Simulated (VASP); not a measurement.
# WS2 (P6_3/mmc) in VASP: notebook

WS2 is run at these levels: PBE; tasks: relaxation of shape and atoms at fixed volume, relaxation of cell and atoms.

Program: VASP 6.6.1. These are calculated values, not measurements. Logs are shortened: lines on timing, memory, paths and dates and some standing lists are left out, and cuts for length are marked.

## (1) The cell of the first run

The structure is hexagonal, space group P6_3/mmc (No. 194). The conventional cell has a = 3.219 Å, b = 3.219 Å, c = 15.003 Å, α = 90.00°, β = 90.00°, γ = 120.00°. Within 3.3 Å of W (site symmetry -6m2) lie 6 S at 2.44 Å and 6 W at 3.22 Å. S (site symmetry 3m) has 3 W at 2.44 Å and 7 S at 3.17 to 3.22 Å within 3.3 Å.

## (2) Relaxation of shape and atoms at fixed volume, PBE (22.44 Å³/atom)

INCAR reads:

```
SYSTEM = WS2
PREC = Accurate ; ENCUT = 600
EDIFF = 1E-6 ; ISMEAR = 0
SIGMA = 0.02 ; LREAL = .FALSE.
LASPH = .TRUE. ; NELM = 60
ALGO = Normal ; ISIF = 4
LWAVE = .FALSE. ; LCHARG = .FALSE.
GGA = PE ; IBRION = 2
NSW = 50 ; EDIFFG = -0.01
```

KPOINTS reads:

```
regular mesh
0
G
  12 12 2
  0 0 0
```

POSCAR reads:

```
WS2
1.0
    3.2192849458      0.0000000000      0.0000000000
   -1.6096424729      2.7879825451      0.0000000000
    0.0000000000      0.0000000000     15.0034319095
W S
2 4
Direct
    0.3333333333      0.6666666667      0.2500000000
    0.6666666667      0.3333333333      0.7500000000
    0.3333333333      0.6666666667      0.6442469363
    0.6666666667      0.3333333333      0.1442469363
    0.3333333333      0.6666666667      0.8557530637
    0.6666666667      0.3333333333      0.3557530637
```

Potentials or basis: VASP PAW PBE potentials, release 64 (W_sv, S).

Started as:

```sh
> cat potpaw_PBE.64/W_sv/POTCAR potpaw_PBE.64/S/POTCAR > POTCAR
> mpirun -np 1 vasp_std > vasp.out
```

OUTCAR:

```text
SYSTEM = WS2
   PREC = Accurate
   ENCUT = 600
   EDIFF = 1E-6
   ISMEAR = 0
   LREAL = .FALSE.
   LASPH = .TRUE.
   NELM = 60
   ISIF = 4
   GGA = PE
   IBRION = 2
   NSW = 50
   EDIFFG = -0.01

 ion  position               nearest neighbor table
   1  0.333  0.667  0.250-   4 2.44   6 2.44   4 2.44   6 2.44   4 2.44   6 2.44
   2  0.667  0.333  0.750-   3 2.44   5 2.44   3 2.44   5 2.44   3 2.44   5 2.44
   3  0.333  0.667  0.644-   2 2.44   2 2.44   2 2.44
   4  0.667  0.333  0.144-   1 2.44   1 2.44   1 2.44
   5  0.333  0.667  0.856-   2 2.44   2 2.44   2 2.44
   6  0.667  0.333  0.356-   1 2.44   1 2.44   1 2.44

  LATTYP: Found a hexagonal cell.
 ALAT       =     3.2192849458
 C/A-ratio  =     4.6604858415

  Lattice vectors:

 A1 = (   3.2192849458,   0.0000000000,   0.0000000000)
 A2 = (  -1.6096424729,   2.7879825451,   0.0000000000)
 A3 = (   0.0000000000,   0.0000000000,  15.0034319095)

Analysis of symmetry for initial positions (statically):
=====================================================================
 Subroutine PRICEL returns:
 Original cell was already a primitive cell.

 Routine SETGRP: Setting up the symmetry group for a
 hexagonal supercell.

 Subroutine GETGRP returns: Found 24 space group operations
 (whereof 12 operations were pure point group operations)
 out of a pool of 24 trial point group operations.

The static configuration has the point symmetry D_3d.
 The point group associated with its full space group is D_6h.

Analysis of symmetry for dynamics (positions and initial velocities):
=====================================================================
 Subroutine PRICEL returns:
 Original cell was already a primitive cell.

 Routine SETGRP: Setting up the symmetry group for a
 hexagonal supercell.

 Subroutine GETGRP returns: Found 24 space group operations
 (whereof 12 operations were pure point group operations)
 out of a pool of 24 trial point group operations.

The dynamic configuration has the point symmetry D_3d.
 The point group associated with its full space group is D_6h.

 Subroutine INISYM returns: Found 24 space group operations
 (whereof 12 operations are pure point group operations),
 and found     1 'primitive' translations

----------------------------------------------------------------------------------------

                                     Primitive cell

  volume of cell :     134.6605

  direct lattice vectors                    reciprocal lattice vectors
     3.219284946  0.000000000  0.000000000     0.310627986  0.179341151  0.000000000
    -1.609642473  2.787982545  0.000000000     0.000000000  0.358682303  0.000000000
     0.000000000  0.000000000 15.003431909     0.000000000  0.000000000  0.066651417

  length of vectors
     3.219284946  3.219284946 15.003431909     0.358682303  0.358682303  0.066651417

  position of ions in fractional coordinates (direct lattice)
     0.333333333  0.666666667  0.250000000
     0.666666667  0.333333333  0.750000000
     0.333333333  0.666666667  0.644246936
     0.666666667  0.333333333  0.144246936
     0.333333333  0.666666667  0.855753064
     0.666666667  0.333333333  0.355753064

  ion indices of the primitive-cell ions
   primitive index   ion index
                 1           1
                 2           2
                 3           3
                 4           4
                 5           5
                 6           6

----------------------------------------------------------------------------------------

 KPOINTS: regular mesh

Automatic generation of k-mesh.
 Grid dimensions read from file:
 generate k-points for:   12   12    2

 Generating k-lattice:

  Cartesian coordinates                     Fractional coordinates (reciprocal lattice)
     0.025885666  0.014945096  0.000000000     0.083333333  0.000000000  0.000000000
     0.000000000  0.029890192  0.000000000     0.000000000  0.083333333  0.000000000
     0.000000000  0.000000000  0.033325709     0.000000000  0.000000000  0.500000000

  Length of vectors
     0.029890192  0.029890192  0.033325709

  Shift w.r.t. Gamma in fractional coordinates (k-lattice)
     0.000000000  0.000000000  0.000000000

 Subroutine IBZKPT returns following result:
 ===========================================

 Found     38 irreducible k-points:

 Following reciprocal coordinates:
            Coordinates               Weight
  0.000000  0.000000  0.000000      1.000000
  0.083333  0.000000  0.000000      6.000000
  0.166667  0.000000  0.000000      6.000000
  0.250000  0.000000  0.000000      6.000000
  0.333333  0.000000  0.000000      6.000000
  0.416667  0.000000  0.000000      6.000000
[... 16 lines left out ...]
  0.250000  0.000000  0.500000      6.000000
  0.333333  0.000000  0.500000      6.000000
 [... further k-points ...]
   k-points           NKPTS =     38   k-points in BZ     NKDIM =     38   number of bands    NBANDS=     31
   number of dos      NEDOS =    301   number of ions     NIONS =      6
   total plane-waves  NPLWV =  94080
   dimension x,y,z NGX =    28 NGY =   28 NGZ =  120
   dimension x,y,z NGXF=    56 NGYF=   56 NGZF=  240
   ions per type =               2   4
   NGX,Y,Z   is equivalent  to a cutoff of  14.46, 14.46, 13.30 a.u.
   NGXF,Y,Z  is equivalent  to a cutoff of  28.92, 28.92, 26.59 a.u.
 SYSTEM =  WS2
   PREC   = accura    normal or accurate (medium, high low for compatibility)
   ISTART =      0    job   : 0-new  1-cont  2-samecut
   ICHARG =      2    charge: 1-file 2-atom 10-const
   ISPIN  =      1    spin polarized calculation?
   LNONCOLLINEAR =      F non collinear calculations
   LSORBIT =      F    spin-orbit coupling
   LASPH  =      T    aspherical Exc in radial PAW
   ENCUT  =  600.0 eV  44.10 Ry    6.64 a.u.   6.43  6.43 29.97*2*pi/ulx,y,z
   NELM   =     60;   NELMIN=  2; NELMDL= -5     # of ELM steps
   EDIFF  = 0.1E-05   stopping-criterion for ELM
   LREAL  =      F    real-space projection
   EDIFFG = -.1E-01   stopping-criterion for IOM
   NSW    =     50    number of steps for IOM
   IBRION =      2    ionic relax: 0-MD 1-quasi-New 2-CG
   NFREE  =      1    steps in history (QN), initial steepest desc. (CG)
   ISIF   =      4    stress and relaxation
   ISYM   =      2    0-nonsym 1-usesym 2-fastsym
   POTIM  = 0.5000    time-step for ionic-motion
   TEBEG  =    0.0;   TEEND  =   0.0 temperature during run
   PSTRESS=    0.0 pullay stress
   NELECT =      52.0000    total number of electrons
   NUPDOWN=      -1.0000    fix difference up-down
   EMIN   =  10.00;   EMAX   =-10.00  energy-range for DOS
   EFERMI =   0.00;   METHOD = LEGACY
   ISMEAR =     0;   SIGMA  =   0.02  broadening in eV -4-tet -1-fermi 0-gaus
   EFERMI_NEDOS =   21; number of points for ismear=-14 and -15
   IALGO  =     38    algorithm
   IMIX   =      4    mixing-type and parameters
     AMIX     =   0.40;   BMIX     =  1.00
     AMIX_MAG =   1.60;   BMIX_MAG =  1.00
  volume/ion in A,a.u.               =      22.44       151.46
  Fermi-wavevector in a.u.,A,eV,Ry     =   1.192145  2.252828 19.336747  1.421211
  Thomas-Fermi vector in A             =   2.328191
   LORBIT       =      0    0 simple, 1 ext, 2 COOP (PROOUT), +10 PAW based schemes
   GGA     = PE    functional components
   LHFCALC =     F    Hartree Fock is set to
   AEXX    =    0.0000 exact exchange contribution
   IVDW    =     0    specifies the selected vdW correction
   LEPSILON=     F    determine dielectric tensor
   LRPA    =     F    only Hartree local field effects (RPA)
 conjugate gradient relaxation of ions
 non-spin polarized calculation
 Gauss-broadening in eV      SIGMA  =   0.02
  energy-cutoff  :      600.00
  volume of cell :      134.66
 maximum number of plane-waves:      4536
 NGX is ok and might be reduce to    28
   NGX = 13   NGY = 13   NGZ = 59

--------------------------------------- Ionic step        1  -------------------------------------------

 number of electron      52.0000001 magnetization

 Free energy of the ion-electron system (eV)
  ---------------------------------------------------
  ext. energy  EPLUGINS =         0.00000000
  ---------------------------------------------------
  free energy    TOTEN  =       -47.32073210 eV

  energy without entropy =      -47.32073210  energy(sigma->0) =      -47.32073210

------------------------ aborting loop because EDIFF is reached ----------------------------------------

  FORCE on cell =-STRESS in cart. coord.  units (eV):
  Direction    XX          YY          ZZ          XY          YZ          ZX
  --------------------------------------------------------------------------------------
  -------------------------------------------------------------------------------------
  Total       -2.9607942     -2.9607942     -3.1561591      0.0000000      0.0000000      0.0000000
  in kB      -35.2272480    -35.2272480    -37.5516815      0.0000000      0.0000000      0.0000000
  external PRESSURE =     -36.0020591 kB  Pullay stress =       0.0000000 kB
[... 305 lines left out ...]
  energy  without entropy=      -47.3649441542  energy(sigma->0) =      -47.36494415

--------------------------------------- Ionic step        9  -------------------------------------------

 number of electron      51.9999999 magnetization

 Free energy of the ion-electron system (eV)
  ---------------------------------------------------
  ext. energy  EPLUGINS =         0.00000000
  ---------------------------------------------------
  free energy    TOTEN  =       -47.36496278 eV

  energy without entropy =      -47.36496278  energy(sigma->0) =      -47.36496278

 E-fermi :   4.5834     XC(G=0):  -9.2936

 val. band max:        4.3568606097   @ k =   0.0000   0.0000   0.0000
 cond. band min:       6.0290037441   @ k =   0.3333   0.3333   0.5000
 fundamental gap:      1.6721431345
 Fermi energy:         4.5834390718

 k-point     1 :       0.0000    0.0000    0.0000
  band No.  band energies     occupation
      1     -69.8217      2.00000
      2     -69.8217      2.00000
      3     -34.0488      2.00000
      4     -34.0488      2.00000
      5     -33.9061      2.00000
      6     -33.9061      2.00000
[... 805 lines left out ...]
     30       6.7979      0.00000
     31       7.8630      0.00000

 [... further k-points ...]
[... 5 lines left out ...]
  --------------------------------------------------------------------------------------
  -------------------------------------------------------------------------------------
  Total       -0.0950620     -0.0950620     -0.0777701      0.0000000      0.0000000      0.0000000
  in kB       -1.1310386     -1.1310386     -0.9253013      0.0000000      0.0000000      0.0000000
  external PRESSURE =      -1.0624595 kB  Pullay stress =       0.0000000 kB
[... 21 lines left out ...]
  FREE ENERGIE OF THE ION-ELECTRON SYSTEM (eV)
  ---------------------------------------------------
  free  energy   TOTEN  =       -47.3649627816 eV

  energy  without entropy=      -47.3649627816  energy(sigma->0) =      -47.36496278

 reached required accuracy - stopping structural energy minimisation
```

Wall time 11 min (1 thread of Intel Xeon Platinum 8488C (Sapphire Rapids), shared host); peak memory 0.39 GiB.

Results:

| Item | Value |
| --- | --- |
| Free energy | -47.3650 eV |
| Energy gained by relaxing | 7.4 meV/atom |
| Ionic steps | 9 |
| Pressure after relaxing | -0.1 GPa |
| Band gap on the k mesh | 1.67 eV (least direct gap 1.80 eV) |

The path:
```csv
step,energy change (eV),largest force (eV/Å),pressure (GPa),volume (Å³)
1,0.0000,0.4928,-3.60,134.66
2,-0.0242,0.0293,-1.73,134.66
3,-0.0243,0.0211,-1.68,134.66
4,-0.0386,0.0060,-0.90,134.66
5,-0.0442,0.0137,0.02,134.66
6,-0.0442,0.0139,-0.02,134.66
7,-0.0442,0.0133,-0.06,134.66
8,-0.0442,0.0136,-0.15,134.66
9,-0.0442,0.0008,-0.11,134.66
```

Final structure:
```
CELL_PARAMETERS angstrom
3.18917 0.00000 0.00000
-1.59459 2.76190 0.00000
0.00000 0.00000 15.28809
ATOMIC_POSITIONS crystal
W 0.33333 0.66667 0.25000
W 0.66667 0.33333 0.75000
S 0.33333 0.66667 0.64725
S 0.66667 0.33333 0.14725
S 0.33333 0.66667 0.85275
S 0.66667 0.33333 0.35275
```

Caveat: spin-orbit coupling is left out, which moves the levels of the heavy elements; this functional lacks dispersion, which binds the layers, so the pressure and a relaxed spacing across them are unreliable. A k mesh can miss the band edges.

## (3) Relaxation of shape and atoms at fixed volume, PBE (23.10 Å³/atom)

This run uses another cell than the first one, of 23.10 Å³/atom.

INCAR reads:

```
PREC = Accurate ; ENCUT = 600
EDIFF = 1E-6 ; ISMEAR = 0
SIGMA = 0.02 ; LREAL = False
LASPH = True ; NELM = 60
ALGO = Normal ; ISIF = 4
LWAVE = False ; LCHARG = False
GGA = PE ; IBRION = 2
NSW = 50 ; EDIFFG = -0.01
```

KPOINTS reads:

```
Automatic mesh
0
Gamma
  12 12 2
```

POSCAR reads:

```
WS2
1.0
    3.2175608567      0.0000000000      0.0000000000
   -1.6087804284      2.7864894402      0.0000000000
    0.0000000000      0.0000000000     15.4569766162
W S
2 4
Direct
    0.3333333333      0.6666666667      0.2500000000
    0.6666666667      0.3333333333      0.7500000000
    0.3333333333      0.6666666667      0.6473650167
    0.6666666667      0.3333333333      0.1473650167
    0.3333333333      0.6666666667      0.8526349833
    0.6666666667      0.3333333333      0.3526349833
```

Potentials or basis: VASP PAW PBE potentials, release 64 (W_sv, S).

Started as:

```sh
> cat potpaw_PBE.64/W_sv/POTCAR potpaw_PBE.64/S/POTCAR > POTCAR
> mpirun -np 1 vasp_std > vasp.out
```

It took 16 min on 1 thread of Intel Xeon Platinum 8488C (Sapphire Rapids), shared host; peak memory 0.41 GiB.

The run converged. Its results:

| Quantity | Value |
| --- | --- |
| Free energy | -47.3638 eV |
| Energy gained by relaxing | 6.7 meV/atom |
| Ionic steps | 9 |
| Pressure after relaxing | -0.1 GPa |
| Band gap on the k mesh | 1.71 eV (least direct gap 1.80 eV) |

The path:
| step | energy change (eV) | largest force (eV/Å) | pressure (GPa) | volume (Å³) |
| --- | --- | --- | --- | --- |
| 1 | 0.0000 | 0.4770 | -3.38 | 138.58 |
| 2 | -0.0222 | 0.0212 | -1.61 | 138.58 |
| 3 | -0.0222 | 0.0263 | -1.62 | 138.58 |
| 4 | -0.0351 | 0.0077 | -0.88 | 138.58 |
| 5 | -0.0402 | 0.0221 | 0.17 | 138.58 |
| 6 | -0.0404 | 0.0180 | 0.00 | 138.58 |
| 7 | -0.0404 | 0.0173 | -0.05 | 138.58 |
| 8 | -0.0404 | 0.0152 | -0.15 | 138.58 |
| 9 | -0.0405 | 0.0008 | -0.10 | 138.58 |

Final structure:
```yaml
crystal:
  lattice:
    - [3.18911, 0.00000, 0.00000]
    - [-1.59455, 2.76185, 0.00000]
    - [0.00000, 0.00000, 15.73401]
  atoms:
    - { symbol: W, position: [0.33333, 0.66667, 0.25000] }
    - { symbol: W, position: [0.66667, 0.33333, 0.75000] }
    - { symbol: S, position: [0.33333, 0.66667, 0.65016] }
    - { symbol: S, position: [0.66667, 0.33333, 0.15016] }
    - { symbol: S, position: [0.33333, 0.66667, 0.84984] }
    - { symbol: S, position: [0.66667, 0.33333, 0.34984] }
```

Levels at points of the mesh, in eV from the valence-band top:
```csv
k point,band 23,band 24,band 25,band 26,band 27,band 28,band 29,band 30
"(0.00, 0.00, 0.00)",-1.72,-1.72,-0.27,0.00,2.77,2.77,2.77,2.77
"(0.50, 0.00, 0.00)",-1.38,-1.38,-1.03,-1.02,2.73,2.73,3.16,3.19
"(0.00, 0.00, 0.50)",-1.72,-1.72,-0.13,-0.13,2.77,2.77,2.77,2.77
"(0.50, 0.00, 0.50)",-1.38,-1.38,-1.02,-1.02,2.73,2.73,3.18,3.18
```

Caveat: spin-orbit coupling is left out, which moves the levels of the heavy elements; this functional lacks dispersion, which binds the layers, so the pressure and a relaxed spacing across them are unreliable. A k mesh can miss the band edges.

[end of part 1 of 2]
